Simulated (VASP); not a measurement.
# InSe2 (P4/nmm) in VASP: notebook, part 2 of 2

VASP 6.6.1.

## Step 4: Single point, PBE (22.94 Å³/atom)

This run uses another cell than the first one, of 22.94 Å³/atom.

INCAR reads:

```
PREC = Accurate
ENCUT = 500
EDIFF = 1E-6
ISMEAR = 0
SIGMA = 0.15
LREAL = F
LASPH = T
NELM = 120
ALGO = Normal
ISIF = 2
LWAVE = F
LCHARG = F
GGA = PE
NBANDS = 34
GGA_COMPAT = F
```

KPOINTS reads:

```
Automatic mesh
0
Gamma
  12 12 6
```

POSCAR reads:

```
InSe2
1.0
    4.0401835333      0.0000000000      0.0000000000
    0.0000000000      4.0401835333      0.0000000000
    0.0000000000      0.0000000000      8.4318630339
In Se
2 4
Direct
    0.0000000000      0.5000000000      0.7035891433
    0.5000000000      0.0000000000      0.2964108567
    0.0000000000      0.5000000000      0.3657763741
    0.5000000000      0.0000000000      0.6342236259
    0.0000000000      0.0000000000      0.0000000000
    0.5000000000      0.5000000000      0.0000000000
```

Potentials or basis: VASP PAW PBE potentials, release 64 (In_d, Se).

The run is started by

```sh
$ cat potpaw_PBE.64/In_d/POTCAR potpaw_PBE.64/Se/POTCAR > POTCAR
$ mpirun -np 1 vasp_std > vasp.out
```

OUTCAR:

```text
PREC = Accurate
   ENCUT = 500
   EDIFF = 1E-6
   ISMEAR = 0
   LREAL = F
   LASPH = T
   NELM = 120
   ISIF = 2
   GGA = PE

 ion  position               nearest neighbor table
   1  0.000  0.500  0.704-   3 2.85   4 2.92   4 2.92   4 2.92   4 2.92   5 3.21   6 3.21   6 3.21
                             5 3.21
   2  0.500  0.000  0.296-   4 2.85   3 2.92   3 2.92   3 2.92   3 2.92   6 3.21   6 3.21   5 3.21
                             5 3.21
   3  0.000  0.500  0.366-   1 2.85   2 2.92   2 2.92   2 2.92   2 2.92
   4  0.500  0.000  0.634-   2 2.85   1 2.92   1 2.92   1 2.92   1 2.92
   5  0.000  0.000  0.000-   1 3.21   2 3.21   1 3.21   2 3.21
   6  0.500  0.500  0.000-   1 3.21   2 3.21   2 3.21   1 3.21

  LATTYP: Found a simple tetragonal cell.
 ALAT       =     4.0401835333
 C/A-ratio  =     2.0870000000

  Lattice vectors:

 A1 = (   4.0401835333,   0.0000000000,   0.0000000000)
 A2 = (   0.0000000000,   4.0401835333,   0.0000000000)
 A3 = (   0.0000000000,   0.0000000000,   8.4318630339)

Analysis of symmetry for initial positions (statically):
=====================================================================
 Subroutine PRICEL returns:
 Original cell was already a primitive cell.

[... 186 lines left out ...]

 k-point     1 :       0.0000    0.0000    0.0000
  band No.  band energies     occupation
      1      -9.3143      2.00000
      2      -9.0570      2.00000
      3      -8.8697      2.00000
      4      -8.8575      2.00000
      5      -8.8526      2.00000
      6      -8.8240      2.00000
[... 877 lines left out ...]
     33      11.5121      0.00000
     34      12.5904      0.00000

 [... further k-points ...]

------------------------ aborting loop because EDIFF is reached ----------------------------------------

  FORCE on cell =-STRESS in cart. coord.  units (eV):
  Direction    XX          YY          ZZ          XY          YZ          ZX
  --------------------------------------------------------------------------------------
  -------------------------------------------------------------------------------------
  Total       -1.5832692     -1.5832692      5.2664719      0.0000000      0.0000000      0.0000000
  in kB      -18.4306062    -18.4306062     61.3062318      0.0000000      0.0000000      0.0000000
  external PRESSURE =       8.1483398 kB  Pullay stress =       0.0000000 kB

 VOLUME and BASIS-vectors are now :
 -----------------------------------------------------------------------------
  energy-cutoff  :      500.00
  volume of cell :      137.63
      direct lattice vectors                 reciprocal lattice vectors
     4.040183533  0.000000000  0.000000000     0.247513508  0.000000000  0.000000000
     0.000000000  4.040183533  0.000000000     0.000000000  0.247513508  0.000000000
     0.000000000  0.000000000  8.431863034     0.000000000  0.000000000  0.118597752

 POSITION                                       TOTAL-FORCE (eV/Angst)
 -----------------------------------------------------------------------------------
      0.00000      2.02009      5.93257         0.000000      0.000000     -0.361264
      2.02009      0.00000      2.49930        -0.000000      0.000000      0.361264
      0.00000      2.02009      3.08418         0.000000      0.000000     -0.033635
      2.02009      0.00000      5.34769        -0.000000      0.000000      0.033635
      0.00000      0.00000      0.00000         0.000000      0.000000      0.000000
      2.02009      2.02009      0.00000         0.000000     -0.000000      0.000000
 -----------------------------------------------------------------------------------
    total drift:                                0.000000      0.000000     -0.000000

  FREE ENERGIE OF THE ION-ELECTRON SYSTEM (eV)
  ---------------------------------------------------
  free  energy   TOTEN  =       -19.8162476603 eV

  energy  without entropy=      -19.7915888966  energy(sigma->0) =      -19.80391828
```

OSZICAR:

```text
N       E                     dE             d eps       ncg     rms          rms(c)
DAV:   1     0.448538723143E+03    0.44854E+03   -0.21818E+04  7616   0.158E+03
DAV:   2     0.403499128488E+02   -0.40819E+03   -0.39084E+03  7722   0.395E+02
DAV:   3    -0.172183354409E+02   -0.57568E+02   -0.54915E+02  9788   0.150E+02
DAV:   4    -0.203340927949E+02   -0.31158E+01   -0.30710E+01  8952   0.334E+01
DAV:   5    -0.204386385168E+02   -0.10455E+00   -0.10430E+00 10762   0.661E+00    0.720E+00
DAV:   6    -0.198402051944E+02    0.59843E+00   -0.82167E-01 10350   0.156E+01    0.419E+00
DAV:   7    -0.198206383044E+02    0.19567E-01   -0.51272E-01 11124   0.509E+00    0.138E+00
DAV:   8    -0.198158256373E+02    0.48127E-02   -0.57911E-02 10846   0.248E+00    0.552E-01
DAV:   9    -0.198162219154E+02   -0.39628E-03   -0.69247E-03  9924   0.552E-01    0.171E-01
DAV:  10    -0.198162071745E+02    0.14741E-04   -0.53380E-04  8828   0.135E-01    0.812E-02
DAV:  11    -0.198162466769E+02   -0.39502E-04   -0.11892E-04 10406   0.643E-02    0.173E-02
DAV:  12    -0.198162466827E+02   -0.58690E-08   -0.13310E-05  9010   0.243E-02    0.974E-03
DAV:  13    -0.198162476603E+02   -0.97754E-06   -0.29220E-06  6882   0.185E-02
   1 F= -.19816248E+02 E0= -.19803918E+02  d E =-.246588E-01
```

It took 7.7 min on 1 thread of Oxide Virtual Turin-like, shared host; peak memory 0.47 GiB.

Results:

```
Free energy            : -19.8162 eV
Pressure               : 0.8 GPa
Largest force          : 0.361 eV/Å
Band gap on the k mesh : zero (bands 25 and 26 overlap by 2.10 eV)
```

Forces on the atoms (eV/Å):
```
In   0.000  0.000 -0.361
In   0.000  0.000  0.361
Se   0.000  0.000 -0.034
Se   0.000  0.000  0.034
Se   0.000  0.000  0.000
Se   0.000  0.000  0.000
```

Stress tensor (GPa, compression positive):
```
-1.84  0.00  0.00
 0.00 -1.84  0.00
 0.00  0.00  6.13
```

Levels at points of the mesh, in eV from the Fermi level:
```
           k point  band 22  band 23  band 24  band 25  band 26  band 27  band 28  band 29
(0.00, 0.00, 0.00)    -2.06    -1.36    -1.36    -0.25     0.70     2.14     2.14     4.20
(0.50, 0.00, 0.00)    -1.99    -0.96    -0.96    -0.92    -0.92     1.96     1.96     3.27
(0.50, 0.50, 0.00)    -3.88    -0.85    -0.85    -0.21    -0.21     3.44     3.44     3.55
(0.00, 0.00, 0.50)    -1.14    -1.14    -0.26     0.49     1.06     2.15     2.15     3.19
(0.50, 0.00, 0.50)    -1.87    -1.00    -1.00    -0.12    -0.12     1.39     1.39     3.76
(0.50, 0.50, 0.50)    -3.04    -1.58    -1.58    -1.27    -1.27     3.55     3.55     5.16
```

Caveat: the stress differs along the axes, from -2 to 6 GPa; spin-orbit coupling is left out, which moves the levels of the heavy elements.

## Step 5: Single point, PBE (25.29 Å³/atom)

This run uses another cell than the first one, of 25.29 Å³/atom.

INCAR reads:

```
PREC = Accurate ; ENCUT = 500
EDIFF = 1E-6 ; ISMEAR = 0
SIGMA = 0.15 ; LREAL = False
LASPH = True ; NELM = 120
ALGO = Normal ; ISIF = 2
LWAVE = False ; LCHARG = True
GGA = PE ; LELF = True
LVHAR = True ; NBANDS = 34
GGA_COMPAT = False
```

KPOINTS is that of step 4.

POSCAR: that of step 4 with these lines changed.

```diff
@@ -2,5 +2,5 @@
 1.0
-    4.0401835333      0.0000000000      0.0000000000
-    0.0000000000      4.0401835333      0.0000000000
-    0.0000000000      0.0000000000      8.4318630339
+    4.1737996756      0.0000000000      0.0000000000
+    0.0000000000      4.1737996756      0.0000000000
+    0.0000000000      0.0000000000      8.7107199230
 In Se
```

Potentials or basis: VASP PAW PBE potentials, release 64 (In_d, Se).

The run is started by

```sh
$ cat potpaw_PBE.64/In_d/POTCAR potpaw_PBE.64/Se/POTCAR > POTCAR
$ mpirun -np 1 vasp_std > vasp.out
```

OUTCAR:

```text
PREC = Accurate
   ENCUT = 500
   EDIFF = 1E-6
   ISMEAR = 0
   LREAL = False
   LASPH = True
   NELM = 120
   ISIF = 2
   GGA = PE

 ion  position               nearest neighbor table
   1  0.000  0.500  0.704-   3 2.94   4 3.01   4 3.01   4 3.01   4 3.01   5 3.32   6 3.32   6 3.32
                             5 3.32
   2  0.500  0.000  0.296-   4 2.94   3 3.01   3 3.01   3 3.01   3 3.01   6 3.32   6 3.32   5 3.32
                             5 3.32
   3  0.000  0.500  0.366-   1 2.94   2 3.01   2 3.01   2 3.01   2 3.01
   4  0.500  0.000  0.634-   2 2.94   1 3.01   1 3.01   1 3.01   1 3.01
   5  0.000  0.000  0.000-   1 3.32   2 3.32   1 3.32   2 3.32
   6  0.500  0.500  0.000-   1 3.32   2 3.32   2 3.32   1 3.32

  LATTYP: Found a simple tetragonal cell.
 ALAT       =     4.1737996756
 C/A-ratio  =     2.0870000000

  Lattice vectors:

 A1 = (   4.1737996756,   0.0000000000,   0.0000000000)
 A2 = (   0.0000000000,   4.1737996756,   0.0000000000)
 A3 = (   0.0000000000,   0.0000000000,   8.7107199230)

Analysis of symmetry for initial positions (statically):
=====================================================================
 Subroutine PRICEL returns:
 Original cell was already a primitive cell.

 Routine SETGRP: Setting up the symmetry group for a
 simple tetragonal supercell.

 Subroutine GETGRP returns: Found 16 space group operations
 (whereof  8 operations were pure point group operations)
 out of a pool of 16 trial point group operations.

The static configuration has the point symmetry D_2d.
 The point group associated with its full space group is D_4h.

Analysis of symmetry for dynamics (positions and initial velocities):
=====================================================================
 Subroutine PRICEL returns:
 Original cell was already a primitive cell.

 Routine SETGRP: Setting up the symmetry group for a
 simple tetragonal supercell.

 Subroutine GETGRP returns: Found 16 space group operations
 (whereof  8 operations were pure point group operations)
 out of a pool of 16 trial point group operations.

The dynamic configuration has the point symmetry D_2d.
 The point group associated with its full space group is D_4h.

 Subroutine INISYM returns: Found 16 space group operations
 (whereof  8 operations are pure point group operations),
 and found     1 'primitive' translations

----------------------------------------------------------------------------------------

                                     Primitive cell

  volume of cell :     151.7460

  direct lattice vectors                    reciprocal lattice vectors
     4.173799676  0.000000000  0.000000000     0.239589841  0.000000000  0.000000000
     0.000000000  4.173799676  0.000000000     0.000000000  0.239589841  0.000000000
     0.000000000  0.000000000  8.710719923     0.000000000  0.000000000  0.114801074

  length of vectors
     4.173799676  4.173799676  8.710719923     0.239589841  0.239589841  0.114801074

  position of ions in fractional coordinates (direct lattice)
     0.000000000  0.500000000  0.703589143
     0.500000000  0.000000000  0.296410857
     0.000000000  0.500000000  0.365776374
     0.500000000  0.000000000  0.634223626
     0.000000000  0.000000000  0.000000000
     0.500000000  0.500000000  0.000000000

  ion indices of the primitive-cell ions
[... 38 lines left out ...]
  0.166667  0.000000  0.000000      4.000000
  0.250000  0.000000  0.000000      4.000000
  0.333333  0.000000  0.000000      4.000000
  0.416667  0.000000  0.000000      4.000000
[... 16 lines left out ...]
  0.333333  0.333333  0.000000      4.000000
  0.416667  0.333333  0.000000      8.000000
 [... further k-points ...]
   k-points           NKPTS =    112   k-points in BZ     NKDIM =    112   number of bands    NBANDS=     34
   number of dos      NEDOS =    301   number of ions     NIONS =      6
   total plane-waves  NPLWV =  57600
   dimension x,y,z NGX =    30 NGY =   30 NGZ =   64
   dimension x,y,z NGXF=    60 NGYF=   60 NGZF=  128
   ions per type =               2   4
   NGX,Y,Z   is equivalent  to a cutoff of  11.95, 11.95, 12.21 a.u.
   NGXF,Y,Z  is equivalent  to a cutoff of  23.90, 23.90, 24.43 a.u.
 SYSTEM =  unknown system
   PREC   = accura    normal or accurate (medium, high low for compatibility)
   ISTART =      0    job   : 0-new  1-cont  2-samecut
   ICHARG =      2    charge: 1-file 2-atom 10-const
   ISPIN  =      1    spin polarized calculation?
   LNONCOLLINEAR =      F non collinear calculations
   LSORBIT =      F    spin-orbit coupling
   LASPH  =      T    aspherical Exc in radial PAW
   ENCUT  =  500.0 eV  36.75 Ry    6.06 a.u.   7.61  7.61 15.88*2*pi/ulx,y,z
   NELM   =    120;   NELMIN=  2; NELMDL= -5     # of ELM steps
   EDIFF  = 0.1E-05   stopping-criterion for ELM
   LREAL  =      F    real-space projection
   EDIFFG = 0.1E-04   stopping-criterion for IOM
   NSW    =      0    number of steps for IOM
   IBRION =     -1    ionic relax: 0-MD 1-quasi-New 2-CG
   NFREE  =      0    steps in history (QN), initial steepest desc. (CG)
   ISIF   =      2    stress and relaxation
   ISYM   =      2    0-nonsym 1-usesym 2-fastsym
   POTIM  = 0.5000    time-step for ionic-motion
   TEBEG  =    0.0;   TEEND  =   0.0 temperature during run
   PSTRESS=    0.0 pullay stress
   NELECT =      50.0000    total number of electrons
   NUPDOWN=      -1.0000    fix difference up-down
   EMIN   =  10.00;   EMAX   =-10.00  energy-range for DOS
   EFERMI =   0.00;   METHOD = LEGACY
   ISMEAR =     0;   SIGMA  =   0.15  broadening in eV -4-tet -1-fermi 0-gaus
   EFERMI_NEDOS =   21; number of points for ismear=-14 and -15
   IALGO  =     38    algorithm
   IMIX   =      4    mixing-type and parameters
     AMIX     =   0.40;   BMIX     =  1.00
     AMIX_MAG =   1.60;   BMIX_MAG =  1.00
  volume/ion in A,a.u.               =      25.29       170.67
  Fermi-wavevector in a.u.,A,eV,Ry     =   1.130730  2.136771 17.395747  1.278551
  Thomas-Fermi vector in A             =   2.267428
   LORBIT       =      0    0 simple, 1 ext, 2 COOP (PROOUT), +10 PAW based schemes
   GGA     = PE    functional components
   LHFCALC =     F    Hartree Fock is set to
   AEXX    =    0.0000 exact exchange contribution
   IVDW    =     0    specifies the selected vdW correction
   LEPSILON=     F    determine dielectric tensor
   LRPA    =     F    only Hartree local field effects (RPA)
 non-spin polarized calculation
 Gauss-broadening in eV      SIGMA  =   0.15
  energy-cutoff  :      500.00
  volume of cell :      151.75
 maximum number of plane-waves:      3881
   NGX = 15   NGY = 15   NGZ = 31

 number of electron      49.9999998 magnetization

 Free energy of the ion-electron system (eV)
  ---------------------------------------------------
  ext. energy  EPLUGINS =         0.00000000
  ---------------------------------------------------
  free energy    TOTEN  =       -19.64817574 eV

  energy without entropy =      -19.61478117  energy(sigma->0) =      -19.63147846

 E-fermi :   4.3558     XC(G=0):  -9.7485

 val. band max:        4.3463076098   @ k =   0.3333   0.3333   0.5000
 cond. band min:       4.3588671749   @ k =   0.0833   0.0000   0.3333
 fundamental gap:      0.0125595651
 Fermi energy:         4.3557556691

 k-point     1 :       0.0000    0.0000    0.0000
  band No.  band energies     occupation
      1      -9.9748      2.00000
      2      -9.9376      2.00000
      3      -9.8584      2.00000
      4      -9.8507      2.00000
      5      -9.8270      2.00000
      6      -9.8270      2.00000
[... 877 lines left out ...]
     33      10.0213      0.00000
     34      10.9933      0.00000

 [... further k-points ...]

------------------------ aborting loop because EDIFF is reached ----------------------------------------

  FORCE on cell =-STRESS in cart. coord.  units (eV):
  Direction    XX          YY          ZZ          XY          YZ          ZX
  --------------------------------------------------------------------------------------
  -------------------------------------------------------------------------------------
  Total       -6.3100659     -6.3100659      0.7172252      0.0000000     -0.0000000      0.0000000
  in kB      -66.6234667    -66.6234667      7.5726672      0.0000000     -0.0000000      0.0000000
  external PRESSURE =     -41.8914220 kB  Pullay stress =       0.0000000 kB

 VOLUME and BASIS-vectors are now :
 -----------------------------------------------------------------------------
  energy-cutoff  :      500.00
  volume of cell :      151.75
      direct lattice vectors                 reciprocal lattice vectors
     4.173799676  0.000000000  0.000000000     0.239589841  0.000000000  0.000000000
     0.000000000  4.173799676  0.000000000     0.000000000  0.239589841  0.000000000
     0.000000000  0.000000000  8.710719923     0.000000000  0.000000000  0.114801074

 POSITION                                       TOTAL-FORCE (eV/Angst)
 -----------------------------------------------------------------------------------
      0.00000      2.08690      6.12877         0.000000      0.000000     -0.466377
      2.08690      0.00000      2.58195        -0.000000     -0.000000      0.466377
      0.00000      2.08690      3.18618         0.000000      0.000000      0.045613
      2.08690      0.00000      5.52454         0.000000     -0.000000     -0.045613
      0.00000      0.00000      0.00000         0.000000      0.000000      0.000000
      2.08690      2.08690      0.00000        -0.000000     -0.000000      0.000000
 -----------------------------------------------------------------------------------
    total drift:                                0.000000      0.000000     -0.000000

  FREE ENERGIE OF THE ION-ELECTRON SYSTEM (eV)
  ---------------------------------------------------
  free  energy   TOTEN  =       -19.6481757379 eV

  energy  without entropy=      -19.6147811732  energy(sigma->0) =      -19.63147846
```

Run time: 9.2 min. Hardware: 1 thread of Oxide Virtual Turin-like, shared host; peak memory 0.5 GiB.

Results:

```yaml
Free_energy: -19.6482 eV
Pressure: -4.2 GPa
Largest_force: 0.466 eV/Å
Band_gap_on_the_k_mesh: zero (bands 25 and 26 overlap by 1.79 eV)
```

Forces on the atoms (eV/Å):
```
In   0.000  0.000 -0.466
In   0.000  0.000  0.466
Se   0.000  0.000  0.046
Se   0.000  0.000 -0.046
Se   0.000  0.000  0.000
Se   0.000  0.000  0.000
```

Stress tensor (GPa, compression positive):
```
-6.66  0.00  0.00
 0.00 -6.66  0.00
 0.00  0.00  0.76
```

Caveat: the stress differs along the axes, from -7 to 1 GPa; spin-orbit coupling is left out, which moves the levels of the heavy elements.

## Step 6: The runs side by side

| cell | gap on the mesh (eV) | pressure (GPa) | largest force (eV/Å) |
| --- | --- | --- | --- |
| a = 3.537, b = 3.537, c = 10.623 Å, 6 atoms | none | 17.9 | 1.13 |
| a = 3.666, b = 3.666, c = 10.238 Å, 6 atoms | none | 9.4 | 0.63 |
| a = 4.040, b = 4.040, c = 8.432 Å, 6 atoms | none | 0.8 | 0.36 |
| a = 4.174, b = 4.174, c = 8.711 Å, 6 atoms | none | -4.2 | 0.47 |

Alike in all rows: task single point; level PBE; potentials or basis VASP PAW PBE potentials, release 64 (In_d, Se); no spin polarisation; k mesh 12 × 12 × 6; cutoff (eV) 500; smearing gaussian 0.15 eV.

Caveats: spin-orbit coupling is left out, which moves the levels of the heavy elements; the stress differs along the axes, from 0 to 27 GPa (at least some runs); forces of over 1 eV/Å act on the atoms, so gaps and moduli don't describe the material at rest (at least some runs); the stress differs along the axes, from -0 to 14 GPa (at least some runs); the stress differs along the axes, from -2 to 6 GPa (at least some runs); the stress differs along the axes, from -7 to 1 GPa (at least some runs).

Total energies depend on the potentials used, so only differences within one code and one set of settings carry meaning.

The gap in the log of VASP goes by the Fermi energy; the results here count the filled bands.